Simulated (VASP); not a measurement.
# PtSe2 (P6/mmm) in VASP: single point with PBE

Aim: the single point of PtSe2 with PBE.

Everything below comes from runs of VASP 6.6.1. Logs are shortened: lines on timing, memory, paths and dates and some standing lists are left out, and cuts for length are marked.

### 1 The cell of the first run

It takes space group P6/mmm (No. 191, hexagonal). The conventional cell has a = 4.765 Å, b = 4.765 Å, c = 2.844 Å, α = 90.00°, β = 90.00°, γ = 120.00°. Within 3.7 Å of Pt (site symmetry 6/mmm) lie 2 Pt at 2.84 Å and 12 Se at 3.10 Å. Se (site symmetry -6m2) has 5 Se at 2.75 to 2.84 Å and 6 Pt at 3.10 Å within 3.6 Å.

### 2 Single point, PBE

INCAR

```
PREC = Accurate
ENCUT = 500
EDIFF = 1E-6
ISMEAR = -1
SIGMA = 0.05
LREAL = False
LASPH = True
NELM = 120
ALGO = Normal
ISIF = 2
LWAVE = False
LCHARG = False
GGA = PE
NBANDS = 18
GGA_COMPAT = False
```

KPOINTS

```
regular mesh
0
Gamma
  8 8 6
```

POSCAR

```
PtSe2
1.0
    4.7648133425      0.0000000000      0.0000000000
   -2.3824066713      4.1264493989      0.0000000000
    0.0000000000      0.0000000000      2.8435221784
Pt Se
1 2
Direct
    0.0000000000      0.0000000000      0.0000000000
    0.3333333333      0.6666666667      0.5000000000
    0.6666666667      0.3333333333      0.5000000000
```

Potentials or basis: VASP PAW PBE potentials, release 64 (Pt, Se).

Started as:

```console
$ cat potpaw_PBE.64/Pt/POTCAR potpaw_PBE.64/Se/POTCAR > POTCAR
$ mpirun -np 1 vasp_std > vasp.out
```

OUTCAR:

```text
PREC = Accurate
   ENCUT = 500
   EDIFF = 1E-6
   ISMEAR = -1
   LREAL = False
   LASPH = True
   NELM = 120
   ISIF = 2
   GGA = PE

 ion  position               nearest neighbor table
   1  0.000  0.000  0.000-   2 3.10   3 3.10   2 3.10   3 3.10   3 3.10   3 3.10   2 3.10   2 3.10
                             3 3.10   3 3.10   2 3.10   2 3.10
   2  0.333  0.667  0.500-   3 2.75   3 2.75   3 2.75   1 3.10   1 3.10   1 3.10   1 3.10   1 3.10
                             1 3.10
   3  0.667  0.333  0.500-   2 2.75   2 2.75   2 2.75   1 3.10   1 3.10   1 3.10   1 3.10   1 3.10
                             1 3.10

  LATTYP: Found a hexagonal cell.
 ALAT       =     4.7648133425
 C/A-ratio  =     0.5967751461

  Lattice vectors:

 A1 = (   4.7648133425,   0.0000000000,   0.0000000000)
 A2 = (  -2.3824066713,   4.1264493989,   0.0000000000)
 A3 = (   0.0000000000,   0.0000000000,   2.8435221784)

Analysis of symmetry for initial positions (statically):
=====================================================================
 Subroutine PRICEL returns:
 Original cell was already a primitive cell.

 Routine SETGRP: Setting up the symmetry group for a
 hexagonal supercell.

 Subroutine GETGRP returns: Found 24 space group operations
 (whereof 24 operations were pure point group operations)
 out of a pool of 24 trial point group operations.

The static configuration has the point symmetry D_6h.

Analysis of symmetry for dynamics (positions and initial velocities):
=====================================================================
 Subroutine PRICEL returns:
 Original cell was already a primitive cell.

 Routine SETGRP: Setting up the symmetry group for a
 hexagonal supercell.

 Subroutine GETGRP returns: Found 24 space group operations
 (whereof 24 operations were pure point group operations)
 out of a pool of 24 trial point group operations.

The dynamic configuration has the point symmetry D_6h.

 Subroutine INISYM returns: Found 24 space group operations
 (whereof 24 operations are pure point group operations),
 and found     1 'primitive' translations

----------------------------------------------------------------------------------------

                                     Primitive cell
[... 88 lines left out ...]
   LNONCOLLINEAR =      F non collinear calculations
   LSORBIT =      F    spin-orbit coupling
   LASPH  =      T    aspherical Exc in radial PAW
   ENCUT  =  500.0 eV  36.75 Ry    6.06 a.u.   8.69  8.69  5.18*2*pi/ulx,y,z
   NELM   =    120;   NELMIN=  2; NELMDL= -5     # of ELM steps
   EDIFF  = 0.1E-05   stopping-criterion for ELM
   LREAL  =      F    real-space projection
   EDIFFG = 0.1E-04   stopping-criterion for IOM
   NSW    =      0    number of steps for IOM
   IBRION =     -1    ionic relax: 0-MD 1-quasi-New 2-CG
   NFREE  =      0    steps in history (QN), initial steepest desc. (CG)
   ISIF   =      2    stress and relaxation
   ISYM   =      2    0-nonsym 1-usesym 2-fastsym
   POTIM  = 0.5000    time-step for ionic-motion
   TEBEG  =    0.0;   TEEND  =   0.0 temperature during run
   PSTRESS=    0.0 pullay stress
   NELECT =      22.0000    total number of electrons
   NUPDOWN=      -1.0000    fix difference up-down
   EMIN   =  10.00;   EMAX   =-10.00  energy-range for DOS
   EFERMI =   0.00;   METHOD = LEGACY
   ISMEAR =    -1;   SIGMA  =   0.05  broadening in eV -4-tet -1-fermi 0-gaus
   EFERMI_NEDOS =   21; number of points for ismear=-14 and -15
   IALGO  =     38    algorithm
   IMIX   =      4    mixing-type and parameters
     AMIX     =   0.40;   BMIX     =  1.00
     AMIX_MAG =   1.60;   BMIX_MAG =  1.00
  volume/ion in A,a.u.               =      18.64       125.76
  Fermi-wavevector in a.u.,A,eV,Ry     =   1.199654  2.267018 19.581096  1.439170
  Thomas-Fermi vector in A             =   2.335511
   LORBIT       =      0    0 simple, 1 ext, 2 COOP (PROOUT), +10 PAW based schemes
   GGA     = PE    functional components
   LHFCALC =     F    Hartree Fock is set to
   AEXX    =    0.0000 exact exchange contribution
   IVDW    =     0    specifies the selected vdW correction
   LEPSILON=     F    determine dielectric tensor
   LRPA    =     F    only Hartree local field effects (RPA)
 non-spin polarized calculation
  energy-cutoff  :      500.00
  volume of cell :       55.91
 maximum number of plane-waves:      1446
 NGX is ok and might be reduce to    36

 number of electron      22.0000002 magnetization

 Free energy of the ion-electron system (eV)
  ---------------------------------------------------
  ext. energy  EPLUGINS =         0.00000000
  ---------------------------------------------------
  free energy    TOTEN  =       -11.21750382 eV

  energy without entropy =      -11.19995620  energy(sigma->0) =      -11.20873001

 E-fermi :   7.2230     XC(G=0): -11.3956

 val. band max:        7.2000782244   @ k =   0.5000  -0.0000   0.1667
 cond. band min:       7.2308103708   @ k =   0.2500  -0.0000   0.5000
 fundamental gap:      0.0307321464
 Fermi energy:         7.2230401459

 k-point     1 :       0.0000    0.0000    0.0000
  band No.  band energies     occupation
      1      -9.1811      2.00000
      2      -5.2890      2.00000
      3       0.7664      2.00000
      4       0.7664      2.00000
      5       2.8345      2.00000
      6       4.7312      2.00000
[... 481 lines left out ...]
      5       2.6533      2.00000
      6       3.2008      2.00000
[... 10 lines left out ...]
     17      15.5804      0.00000
     18      16.4258      0.00000

 [... further k-points ...]

------------------------ aborting loop because EDIFF is reached ----------------------------------------

  FORCE on cell =-STRESS in cart. coord.  units (eV):
  Direction    XX          YY          ZZ          XY          YZ          ZX
  --------------------------------------------------------------------------------------
  -------------------------------------------------------------------------------------
  Total       -0.0135663     -0.0135663     -0.0189862      0.0000000      0.0000000     -0.0000000
  in kB       -0.3887704     -0.3887704     -0.5440893      0.0000000      0.0000000     -0.0000000
  external PRESSURE =      -0.4405434 kB  Pullay stress =       0.0000000 kB

 VOLUME and BASIS-vectors are now :
 -----------------------------------------------------------------------------
  energy-cutoff  :      500.00
  volume of cell :       55.91
      direct lattice vectors                 reciprocal lattice vectors
     4.764813343  0.000000000  0.000000000     0.209871810  0.121169546  0.000000000
    -2.382406671  4.126449399  0.000000000     0.000000000  0.242339092  0.000000000
     0.000000000  0.000000000  2.843522178     0.000000000  0.000000000  0.351676526

 POSITION                                       TOTAL-FORCE (eV/Angst)
 -----------------------------------------------------------------------------------
      0.00000      0.00000      0.00000         0.000000      0.000000     -0.000000
     -0.00000      2.75097      1.42176        -0.000000      0.000000      0.000000
      2.38241      1.37548      1.42176         0.000000     -0.000000     -0.000000
 -----------------------------------------------------------------------------------
    total drift:                               -0.000000     -0.000000     -0.000000

  FREE ENERGIE OF THE ION-ELECTRON SYSTEM (eV)
  ---------------------------------------------------
  free  energy   TOTEN  =       -11.2175038236 eV

  energy  without entropy=      -11.1999562028  energy(sigma->0) =      -11.20873001
```

OSZICAR:

```text
N       E                     dE             d eps       ncg     rms          rms(c)
DAV:   1     0.103218634726E+03    0.10322E+03   -0.98262E+03  1456   0.105E+03
DAV:   2    -0.674339557198E+01   -0.10996E+03   -0.10610E+03  1848   0.206E+02
DAV:   3    -0.112749543701E+02   -0.45316E+01   -0.44770E+01  1670   0.410E+01
DAV:   4    -0.113078190330E+02   -0.32865E-01   -0.32796E-01  1626   0.379E+00
DAV:   5    -0.113080649048E+02   -0.24587E-03   -0.24587E-03  1574   0.347E-01    0.885E+00
DAV:   6    -0.112354741311E+02    0.72591E-01   -0.13949E-01  1552   0.250E+00    0.529E+00
DAV:   7    -0.112361589791E+02   -0.68485E-03   -0.13680E-01  1532   0.212E+00    0.137E+00
DAV:   8    -0.112184004022E+02    0.17759E-01   -0.97238E-02  1490   0.211E+00    0.572E-01
DAV:   9    -0.112175095448E+02    0.89086E-03   -0.59997E-03  1532   0.498E-01    0.156E-01
DAV:  10    -0.112175008440E+02    0.87008E-05   -0.41064E-05  1622   0.432E-02    0.142E-02
DAV:  11    -0.112175038393E+02   -0.29953E-05   -0.36123E-06  1584   0.134E-02    0.366E-03
DAV:  12    -0.112175038236E+02    0.15677E-07   -0.21852E-07   808   0.353E-03
   1 F= -.11217504E+02 E0= -.11208730E+02  d E =-.175476E-01
```

Run time: 29 s. Hardware: 1 thread of Intel Xeon 8481C, shared host; peak memory 0.2 GiB.

What came out:

* Free energy: -11.2175 eV
* Pressure: 0.0 GPa
* Band gap on the k mesh: zero (bands 11 and 12 overlap by 2.55 eV)

Levels at points of the mesh, in eV from the Fermi level:
```csv
k point,band 7,band 8,band 9,band 10,band 11,band 12,band 13,band 14,band 15,band 16
"(0.00, 0.00, 0.00)",-2.49,-0.92,-0.92,-0.54,-0.54,-0.46,0.88,3.44,7.94,9.16
"(0.50, 0.00, 0.00)",-1.78,-1.25,-1.09,-0.94,1.82,2.08,2.22,2.43,5.38,7.40
"(0.00, 0.00, 0.50)",-3.99,-3.90,-2.26,-2.26,0.16,2.19,2.19,3.79,5.49,5.90
"(0.50, 0.00, 0.50)",-2.69,-1.84,-1.82,-1.25,-0.54,1.08,1.84,2.91,3.14,4.90
```

Caveat: the k points lie up to 0.37 Å⁻¹ apart, too coarse for converged energies and pressures of a metal; spin-orbit coupling is left out, which moves the levels of the heavy elements.

The gap in the log of VASP goes by the Fermi energy; the results here count the filled bands.